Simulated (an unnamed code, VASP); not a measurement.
TaN: VASP beside the unnamed code

INCAR

```
SYSTEM = TaN
ALGO = Normal
EDIFF = 1E-6
ENCUT = 700
GGA = PS
GGA_COMPAT = .FALSE.
ISIF = 2
ISMEAR = 0
LASPH = .TRUE.
LCHARG = .TRUE.
LELF = .TRUE.
LREAL = .FALSE.
LVHAR = .TRUE.
LWAVE = .FALSE.
NBANDS = 26
NELM = 120
PREC = Accurate
SIGMA = 0.15
```

The input KPOINTS:

```
k-points
0
G
  18 18 10
  0 0 0
```

The input POSCAR:

```
TaN
1.0
    3.0957511069      0.0000000000      0.0000000000
   -1.5478755535      2.6809991023      0.0000000000
    0.0000000000      0.0000000000      4.7918000000
Ta N
2 2
Direct
    0.3333333333      0.6666666667      0.0000000000
    0.6666666667      0.3333333333      0.5000000000
    0.3333333333      0.6666666667      0.3850000000
    0.6666666667      0.3333333333      0.8850000000
```

Input for the unnamed code:

```yaml
crystal:
  lattice:
    - [3.0957511069, 0.0, 0.0]
    - [-1.5478755535, 2.6809991023, 0.0]
    - [0.0, 0.0, 4.7918]
  atoms:
    - { symbol: Ta, position: [0.3333333333, 0.6666666667, 0.0] }
    - { symbol: Ta, position: [0.6666666667, 0.3333333333, 0.5] }
    - { symbol: "N", position: [0.3333333333, 0.6666666667, 0.385] }
    - { symbol: "N", position: [0.6666666667, 0.3333333333, 0.885] }
basis:
  ecutwfc: 420
kpoints:
  mp_grid: { grid: [18, 18, 10] }
hamiltonian:
  xc: pbesol
scf:
  occupations: { method: gaussian, width: 0.15 }
output:
  forces: true
  stress: true
  eigenvalues: true
```

Change from the starting cell: strain +0.015 along x and y, -0.030 along z, atoms carried along.

Alike in both runs: task single point; functional PBEsol; k mesh 18 × 18 × 10; occupations gaussian, width 0.15 eV; no spin polarisation.

|  | VASP | unnamed code |
| --- | --- | --- |
| version | VASP 6.6.1 | unnamed code |
| potentials or method | VASP PAW PBE potentials, release 64 (Ta_sv_GW, N) | scalar-relativistic, plane waves, PAW |
| plane-wave cutoff (eV) | 700 | 420 |
| valence electrons in the cell | 36 | 36 |

VASP gave:

| Item | Value |
| --- | --- |
| gap on the k mesh at the Fermi level (eV) | none |
| pressure (GPa) | 126.5 |
| traceless stress, the component that is largest in VASP (GPa) | 0.10 |
| rms of the force components (eV/Å) | 0.090 |

Q: Estimate the unnamed code's values.

A: gap on the k mesh at the Fermi level (eV): none; pressure (GPa): 124.7; traceless stress, the component that is largest in VASP (GPa): 0.02; rms of the force components (eV/Å): 0.073.

VASP's potentials were made for PBE, not for PBEsol. Atom by atom the forces differ by 0.017 eV/Å (rms over components). A gap of «none» marks a metal or a gap that the smearing closes. Both programs put the cell under a high pressure, so it lies far from rest at this level.

Spin-orbit coupling is off throughout. Noted on VASP's run: the cell as given lies far from equilibrium.

Cost of the runs:

|  | VASP | unnamed code |
| --- | --- | --- |
| wall time | not given | 39 s |
| run on | 1 core | 1 thread |
| processor | AMD EPYC 9R45 (Zen 5) | AMD EPYC (Zen 3) |
| launch command | `mpirun -np 1 vasp_std > vasp.out` | `dft run input.yaml --threads 1 --pin off --max-ram 2560MiB --backend cpu --events-out ev --progress --plain --runs-dir out` |

Each time is that of a single run on a shared host, so it is rough. A time includes anything else that the run computed. The unnamed code was a development build. These times show the scale of the cost.
